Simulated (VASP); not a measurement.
# C (Cmcm) in VASP: further runs

C is run at these levels: PBEsol; tasks: single point.

Program: VASP 6.6.1. These are calculated values, not measurements. Logs are shortened: lines on timing, memory, paths and dates and some standing lists are left out, and cuts for length are marked.

## 1. The cell of the first run

It takes space group Cmcm (No. 63, orthorhombic). Conventional cell: a = 2.287 Å, b = 4.259 Å, c = 7.246 Å, α = 90.00°, β = 90.00°, γ = 90.00°. Within 1.8 Å of C (site symmetry m2m) lie 3 C at 1.35 to 1.42 Å. Within 1.8 Å of C (site symmetry m2m) lie 3 C at 1.35 to 1.42 Å.

## 2. Single point, PBEsol

File INCAR:

```
SYSTEM = C
  PREC = Accurate
  ENCUT = 520
  EDIFF = 1E-6
  ISMEAR = 0
  SIGMA = 0.15
  LREAL = .False.
  LASPH = .True.
  NELM = 60
  ALGO = Normal
  ISIF = 2
  LWAVE = .False.
  LCHARG = .False.
  GGA = PS
  NBANDS = 16
```

File KPOINTS:

```
regular mesh
0
Gamma
  18 18 6
  0 0 0
```

File POSCAR:

```
C
1.0
    2.2866217055      0.0000000000      0.0000000000
   -1.1433108528      2.1293252536      0.0000000000
    0.0000000000      0.0000000000      7.2458067263
C
4
Direct
    0.0000000000      0.0000000000      0.0025000000
    0.0000000000      0.0000000000      0.5025000000
    0.3333333333      0.6666666667      0.0025000000
    0.6666666667      0.3333333333      0.5025000000
```

Potentials or basis: VASP PAW PBE potentials, release 64 (C).

The run is started by

```sh
$ cat potpaw_PBE.64/C/POTCAR > POTCAR
$ mpirun -np 1 vasp_std > vasp.out
```

OUTCAR:

```text
SYSTEM = C
   PREC = Accurate
   ENCUT = 520
   EDIFF = 1E-6
   ISMEAR = 0
   LREAL = .False.
   LASPH = .True.
   NELM = 60
   ISIF = 2
   GGA = PS

 ion  position               nearest neighbor table
   1  0.000  0.000  0.002-   3 1.35   3 1.35   3 1.42
   2  0.000  0.000  0.502-   4 1.35   4 1.35   4 1.42
   3  0.333  0.667  0.002-   1 1.35   1 1.35   1 1.42
   4  0.667  0.333  0.502-   2 1.35   2 1.35   2 1.42

  LATTYP: Found a base centered orthorhombic cell.
 ALAT       =     2.2866217055
 B/A-ratio  =     1.8624202232
 C/A-ratio  =     3.1687824483

  Lattice vectors:

 A1 = (   1.1433108528,  -2.1293252536,   0.0000000000)
 A2 = (   1.1433108527,   2.1293252536,   0.0000000000)
 A3 = (   0.0000000000,   0.0000000000,   7.2458067263)

Analysis of symmetry for initial positions (statically):
=====================================================================
 Subroutine PRICEL returns:
 Original cell was already a primitive cell.

 Routine SETGRP: Setting up the symmetry group for a
 base centered orthorhombic supercell.

 Subroutine GETGRP returns: Found  8 space group operations
 (whereof  2 operations were pure point group operations)
 out of a pool of  8 trial point group operations.

The static configuration has the point symmetry C_1h.
 The point group associated with its full space group is D_2h.

Analysis of symmetry for dynamics (positions and initial velocities):
=====================================================================
 Subroutine PRICEL returns:
 Original cell was already a primitive cell.

 Routine SETGRP: Setting up the symmetry group for a
 base centered orthorhombic supercell.

 Subroutine GETGRP returns: Found  8 space group operations
 (whereof  2 operations were pure point group operations)
 out of a pool of  8 trial point group operations.

The dynamic configuration has the point symmetry C_1h.
 The point group associated with its full space group is D_2h.

 Subroutine INISYM returns: Found  8 space group operations
 (whereof  2 operations are pure point group operations),
 and found     1 'primitive' translations

----------------------------------------------------------------------------------------

                                     Primitive cell

  volume of cell :      35.2796

  direct lattice vectors                    reciprocal lattice vectors
     2.286621705  0.000000000  0.000000000     0.437326383  0.234816170  0.000000000
    -1.143310853  2.129325254  0.000000000     0.000000000  0.469632339  0.000000000
     0.000000000  0.000000000  7.245806726     0.000000000  0.000000000  0.138010858

  length of vectors
     2.286621705  2.416854514  7.245806726     0.496379894  0.469632339  0.138010858

  position of ions in fractional coordinates (direct lattice)
     0.000000000  0.000000000  0.002500000
     0.000000000  0.000000000  0.502500000
     0.333333333  0.666666667  0.002500000
     0.666666667  0.333333333  0.502500000

  ion indices of the primitive-cell ions
   primitive index   ion index
                 1           1
                 2           2
                 3           3
                 4           4

----------------------------------------------------------------------------------------

 KPOINTS: regular mesh

Automatic generation of k-mesh.
 Grid dimensions read from file:
 generate k-points for:   18   18    6

 Generating k-lattice:

  Cartesian coordinates                     Fractional coordinates (reciprocal lattice)
     0.024295910  0.013045343  0.000000000     0.055555556  0.000000000  0.000000000
     0.000000000  0.026090686  0.000000000     0.000000000  0.055555556  0.000000000
     0.000000000  0.000000000  0.023001810     0.000000000  0.000000000  0.166666667

  Length of vectors
     0.027576661  0.026090686  0.023001810

  Shift w.r.t. Gamma in fractional coordinates (k-lattice)
     0.000000000  0.000000000  0.000000000

 Subroutine IBZKPT returns following result:
 ===========================================

 Found    364 irreducible k-points:

 Following reciprocal coordinates:
            Coordinates               Weight
  0.000000  0.000000  0.000000      1.000000
  0.055556  0.000000  0.000000      4.000000
  0.111111  0.000000  0.000000      4.000000
  0.166667  0.000000  0.000000      4.000000
  0.222222  0.000000  0.000000      4.000000
  0.277778  0.000000  0.000000      4.000000
[... 16 lines left out ...]
 -0.333333  0.055556  0.000000      4.000000
 -0.277778  0.055556  0.000000      4.000000
 [... further k-points ...]
   k-points           NKPTS =    364   k-points in BZ     NKDIM =    364   number of bands    NBANDS=     16
   number of dos      NEDOS =    301   number of ions     NIONS =      4
   total plane-waves  NPLWV =  17496
   dimension x,y,z NGX =    18 NGY =   18 NGZ =   54
   dimension x,y,z NGXF=    36 NGYF=   36 NGZF=  108
   ions per type =               4
   NGX,Y,Z   is equivalent  to a cutoff of  13.09, 12.38, 12.39 a.u.
   NGXF,Y,Z  is equivalent  to a cutoff of  26.17, 24.76, 24.78 a.u.
 SYSTEM =  C
   PREC   = accura    normal or accurate (medium, high low for compatibility)
   ISTART =      0    job   : 0-new  1-cont  2-samecut
   ICHARG =      2    charge: 1-file 2-atom 10-const
   ISPIN  =      1    spin polarized calculation?
   LNONCOLLINEAR =      F non collinear calculations
   LSORBIT =      F    spin-orbit coupling
   LASPH  =      T    aspherical Exc in radial PAW
   ENCUT  =  520.0 eV  38.22 Ry    6.18 a.u.   4.25  4.49 13.47*2*pi/ulx,y,z
   NELM   =     60;   NELMIN=  2; NELMDL= -5     # of ELM steps
   EDIFF  = 0.1E-05   stopping-criterion for ELM
   LREAL  =      F    real-space projection
   EDIFFG = 0.1E-04   stopping-criterion for IOM
   NSW    =      0    number of steps for IOM
   IBRION =     -1    ionic relax: 0-MD 1-quasi-New 2-CG
   NFREE  =      0    steps in history (QN), initial steepest desc. (CG)
   ISIF   =      2    stress and relaxation
   ISYM   =      2    0-nonsym 1-usesym 2-fastsym
   POTIM  = 0.5000    time-step for ionic-motion
   TEBEG  =    0.0;   TEEND  =   0.0 temperature during run
   PSTRESS=    0.0 pullay stress
   NELECT =      16.0000    total number of electrons
   NUPDOWN=      -1.0000    fix difference up-down
   EMIN   =  10.00;   EMAX   =-10.00  energy-range for DOS
   EFERMI =   0.00;   METHOD = LEGACY
   ISMEAR =     0;   SIGMA  =   0.15  broadening in eV -4-tet -1-fermi 0-gaus
   EFERMI_NEDOS =   21; number of points for ismear=-14 and -15
   IALGO  =     38    algorithm
   IMIX   =      4    mixing-type and parameters
     AMIX     =   0.40;   BMIX     =  1.00
     AMIX_MAG =   1.60;   BMIX_MAG =  1.00
  volume/ion in A,a.u.               =       8.82        59.52
  Fermi-wavevector in a.u.,A,eV,Ry     =   1.257787  2.376873 21.524803  1.582028
  Thomas-Fermi vector in A             =   2.391429
   LORBIT       =      0    0 simple, 1 ext, 2 COOP (PROOUT), +10 PAW based schemes
   GGA     = PS    functional components
   LHFCALC =     F    Hartree Fock is set to
   AEXX    =    0.0000 exact exchange contribution
   IVDW    =     0    specifies the selected vdW correction
   LEPSILON=     F    determine dielectric tensor
   LRPA    =     F    only Hartree local field effects (RPA)
 non-spin polarized calculation
 Gauss-broadening in eV      SIGMA  =   0.15
  energy-cutoff  :      520.00
  volume of cell :       35.28
 maximum number of plane-waves:       975
 NGX is ok and might be reduce to    18

 number of electron      15.9999998 magnetization

 Free energy of the ion-electron system (eV)
  ---------------------------------------------------
  ext. energy  EPLUGINS =         0.00000000
  ---------------------------------------------------
  free energy    TOTEN  =       -37.88188949 eV

  energy without entropy =      -37.88188791  energy(sigma->0) =      -37.88188870

 E-fermi :   4.6864     XC(G=0): -10.2178

 val. band max:        4.3123233431   @ k =   0.3333   0.3333   0.0000
 cond. band min:       5.0472019089   @ k =   0.3333   0.3333   0.0000
 fundamental gap:      0.7348785658
 Fermi energy:         4.6864365763

 k-point     1 :       0.0000    0.0000    0.0000
  band No.  band energies     occupation
      1     -15.8714      2.00000
      2     -15.7158      2.00000
      3      -4.4335      2.00000
      4      -3.1654      2.00000
      5       1.4506      2.00000
      6       1.4528      2.00000
[... 8 lines left out ...]
     15      17.4840      0.00000
     16      17.5915      0.00000

 k-point     2 :       0.0556    0.0000    0.0000
  band No.  band energies     occupation
      1     -15.7899      2.00000
      2     -15.6353      2.00000
      3      -4.3317      2.00000
      4      -3.0673      2.00000
      5       1.2605      2.00000
      6       1.2651      2.00000
[... 8 lines left out ...]
     15      17.1912      0.00000
     16      17.3109      0.00000

 k-point     3 :       0.1111    0.0000    0.0000
  band No.  band energies     occupation
      1     -15.5462      2.00000
      2     -15.3942      2.00000
      3      -4.0270      2.00000
      4      -2.7744      2.00000
      5       0.7024      2.00000
      6       0.7088      2.00000
[... 8 lines left out ...]
     15      16.3688      0.00000
     16      16.5131      0.00000

 k-point     4 :       0.1667    0.0000    0.0000
  band No.  band energies     occupation
      1     -15.1411      2.00000
      2     -14.9935      2.00000
      3      -3.5223      2.00000
      4      -2.2900      2.00000
      5      -0.4326      2.00000
      6      -0.4106      2.00000
[... 8 lines left out ...]
     15      16.1097      0.00000
     16      16.1481      0.00000
[... 324 lines left out ...]
 k-point    22 :      -0.3889    0.0556    0.0000
  band No.  band energies     occupation
      1     -12.3789      2.00000
      2     -12.2590      2.00000
      3      -5.9270      2.00000
      4      -5.8654      2.00000
      5      -2.0681      2.00000
      6      -2.0469      2.00000
[... 8 lines left out ...]
     15      19.5737      0.00000
     16      21.2394      0.00000

 k-point    23 :      -0.3333    0.0556    0.0000
  band No.  band energies     occupation
      1     -13.3346      2.00000
      2     -13.2054      2.00000
      3      -4.3725      2.00000
      4      -4.3238      2.00000
      5      -1.5471      2.00000
      6      -1.5281      2.00000
[... 8 lines left out ...]
     15      19.0878      0.00000
     16      19.5228      0.00000

 k-point    24 :      -0.2778    0.0556    0.0000
  band No.  band energies     occupation
      1     -14.1406      2.00000
      2     -14.0033      2.00000
      3      -2.8249      2.00000
      4      -2.7890      2.00000
      5      -2.2834      2.00000
      6      -1.1064      2.00000
[... 8 lines left out ...]
     15      17.6151      0.00000
     16      17.7659      0.00000

 [... further k-points ...]

------------------------ aborting loop because EDIFF is reached ----------------------------------------

  FORCE on cell =-STRESS in cart. coord.  units (eV):
  Direction    XX          YY          ZZ          XY          YZ          ZX
  --------------------------------------------------------------------------------------
  -------------------------------------------------------------------------------------
  Total       19.6840387      3.5189354     -0.0220193     -0.0000000     -0.0000000      0.0000000
  in kB      893.9263110    159.8081048     -0.9999802     -0.0000000     -0.0000000      0.0000000
  external PRESSURE =     350.9114785 kB  Pullay stress =       0.0000000 kB

 VOLUME and BASIS-vectors are now :
 -----------------------------------------------------------------------------
  energy-cutoff  :      520.00
  volume of cell :       35.28
      direct lattice vectors                 reciprocal lattice vectors
     2.286621705  0.000000000  0.000000000     0.437326383  0.234816170  0.000000000
    -1.143310853  2.129325254  0.000000000     0.000000000  0.469632339  0.000000000
     0.000000000  0.000000000  7.245806726     0.000000000  0.000000000  0.138010858

 POSITION                                       TOTAL-FORCE (eV/Angst)
 -----------------------------------------------------------------------------------
      0.00000      0.00000      0.01811        -0.000000      1.484604      0.000000
      0.00000      0.00000      3.64102         0.000000     -1.484604      0.000000
     -0.00000      1.41955      0.01811         0.000000     -1.487341      0.000000
      1.14331      0.70978      3.64102        -0.000000      1.487341      0.000000
 -----------------------------------------------------------------------------------
    total drift:                                0.000000      0.000000     -0.000008

  FREE ENERGIE OF THE ION-ELECTRON SYSTEM (eV)
  ---------------------------------------------------
  free  energy   TOTEN  =       -37.8818894854 eV

  energy  without entropy=      -37.8818879099  energy(sigma->0) =      -37.88188870
```

Run time: 1.7 min. Hardware: 1 thread of AMD EPYC 9R45 (Zen 5), shared host; peak memory 0.22 GiB.

Results:

```
Free energy   : -37.8819 eV
Pressure      : 35.1 GPa
Largest force : 1.487 eV/Å
```

Forces in eV/Å, atoms in the order of the input:
```
C    0.000  1.485  0.000
C    0.000 -1.485  0.000
C    0.000 -1.487  0.000
C    0.000  1.487  0.000
```

Caveat: the stress differs along the axes, from -0 to 89 GPa; this functional lacks dispersion, which binds layers or chains, so the pressure and a relaxed spacing across them are unreliable; the PAW data sets were made with another functional, which shifts forces and pressure a little.

## 3. Single point, PBEsol

This run uses another cell than the first one, of 9.04 Å³/atom.

File INCAR:

```
PREC = Accurate
ENCUT = 520
EDIFF = 1E-7
ISMEAR = 0
SIGMA = 0.15
LREAL = F
LASPH = T
NELM = 60
ALGO = Normal
ISIF = 2
LWAVE = F
LCHARG = F
GGA = PS
NBANDS = 16
```

File KPOINTS:

```
Automatic mesh
0
Gamma
  18 18 6
```

POSCAR, as its differences from that of step 2:

```diff
@@ -2,4 +2,4 @@
 1.0
-    2.2866217055      0.0000000000      0.0000000000
-   -1.1433108528      2.1293252536      0.0000000000
+    2.3439101848      0.0000000000      0.0000000000
+   -1.1719550924      2.1293252536      0.0000000000
     0.0000000000      0.0000000000      7.2458067263
```

Potentials or basis: VASP PAW PBE potentials, release 64 (C).

The run is started by

```sh
$ cat potpaw_PBE.64/C/POTCAR > POTCAR
$ mpirun -np 1 vasp_std > vasp.out
```

Run time: 1.8 min. Hardware: 1 thread of AMD EPYC 9R45 (Zen 5), shared host; peak memory 0.23 GiB.

Results (log left out):

```
Free energy   : -38.2803 eV
Pressure      : 21.9 GPa
Largest force : 0.831 eV/Å
```

Forces in eV/Å, atoms in the order of the input:
```
C    0.000  0.828  0.000
C    0.000 -0.828  0.000
C    0.000 -0.831  0.000
C    0.000  0.831  0.000
```

Stress tensor (GPa, compression positive):
```
55.63  0.00  0.00
 0.00 10.25  0.00
 0.00  0.00 -0.07
```

Caveat: the stress differs along the axes, from -0 to 56 GPa; this functional lacks dispersion, which binds layers or chains, so the pressure and a relaxed spacing across them are unreliable; the PAW data sets were made with another functional, which shifts forces and pressure a little.

## 4. Single point, PBEsol

This run uses another cell than the first one, of 9.26 Å³/atom.

File INCAR:

```
SYSTEM = C
PREC = Accurate
ENCUT = 520
EDIFF = 1E-7
ISMEAR = 0
SIGMA = 0.15
LREAL = .FALSE.
LASPH = .TRUE.
NELM = 60
ALGO = Normal
ISIF = 2
LWAVE = .FALSE.
LCHARG = .FALSE.
GGA = PS
NBANDS = 16
```

File KPOINTS:

```
regular mesh
0
G
  18 18 6
  0 0 0
```

POSCAR, as its differences from that of step 3:

```diff
@@ -2,4 +2,4 @@
 1.0
-    2.3439101848      0.0000000000      0.0000000000
-   -1.1719550924      2.1293252536      0.0000000000
+    2.4014445374      0.0000000000      0.0000000000
+   -1.2007222687      2.1293252536      0.0000000000
     0.0000000000      0.0000000000      7.2458067263
```

The run is started by

```sh
$ cat potpaw_PBE.64/C/POTCAR > POTCAR
$ mpirun -np 1 vasp_std > vasp.out
```

It took 1.8 min on 1 thread of AMD EPYC 9R45 (Zen 5), shared host; peak memory 0.22 GiB.

It converged, with:

* Free energy: -38.5056 eV
* Pressure: 10.5 GPa
* Largest force: 0.337 eV/Å

Forces in eV/Å, atoms in the order of the input:
```
C    0.000  0.336  0.000
C    0.000 -0.336  0.000
C    0.000 -0.337  0.000
C    0.000  0.337  0.000
```

Stress tensor (GPa, compression positive):
```
26.24  0.00  0.00
 0.00  5.34  0.00
 0.00  0.00 -0.06
```

Caveat: the stress differs along the axes, from -0 to 26 GPa; this functional lacks dispersion, which binds layers or chains, so the pressure and a relaxed spacing across them are unreliable; the PAW data sets were made with another functional, which shifts forces and pressure a little.

## 5. Overview

| cell | pressure (GPa) | largest force (eV/Å) |
| --- | --- | --- |
| a = 2.287, b = 2.417, c = 7.246 Å, angles 90.0, 90.0, 118.2°, 4 atoms | 35.1 | 1.49 |
| a = 2.344, b = 2.431, c = 7.246 Å, angles 90.0, 90.0, 118.8°, 4 atoms | 21.9 | 0.83 |
| a = 2.401, b = 2.445, c = 7.246 Å, angles 90.0, 90.0, 119.4°, 4 atoms | 10.5 | 0.34 |

Alike in all rows: task single point; level PBEsol; potentials or basis VASP PAW PBE potentials, release 64 (C); no spin polarisation; k mesh 18 × 18 × 6; cutoff (eV) 520; smearing gaussian 0.15 eV.

Caveats: this functional lacks dispersion, which binds layers or chains, so the pressure and a relaxed spacing across them are unreliable; the PAW data sets were made with another functional, which shifts forces and pressure a little; the stress differs along the axes, from -0 to 89 GPa (at least some runs); the stress differs along the axes, from -0 to 56 GPa (at least some runs); the stress differs along the axes, from -0 to 26 GPa (at least some runs).

Total energies depend on the potentials used, so only differences within one code and one set of settings carry meaning.
